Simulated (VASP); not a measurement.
Ti: single point with r2SCAN

Crystal: Ti.

```
CELL_PARAMETERS angstrom
3.25179 0.00000 0.00000
0.00000 3.25179 0.00000
1.62589 -1.62589 1.62589
ATOMIC_POSITIONS crystal
Ti 0.00000 0.00000 0.00000
```

This isn't the form of Ti at room conditions, which is hcp.

```yaml
Program: VASP 6.6.1
Task: single point
Functional: r2SCAN
Potentials_or_basis: VASP PAW PBE potentials, release 64 (Ti_sv)
Cutoff: 520 eV
k_mesh: 11 × 11 × 21
Occupations: gaussian, width 0.1 eV
Spin: no spin polarisation
```

```json
{"Pressure": "0.4 GPa", "Band gap on the k mesh": "zero (bands 6 and 7 overlap by 1.79 eV)"}
```

Levels at points of the mesh, in eV from the Fermi level:
```
           k point  band 4  band 5  band 6  band 7  band 8  band 9
(0.00, 0.00, 0.00)  -33.68   -6.36    1.15    1.15    1.15    2.95
```

Run time: 17 min on 1 thread of Intel Xeon 8259CL, with other jobs on the host, peak memory 0.36 GiB.

Caveat: the PAW data sets were made with another functional, which shifts forces and pressure a little.
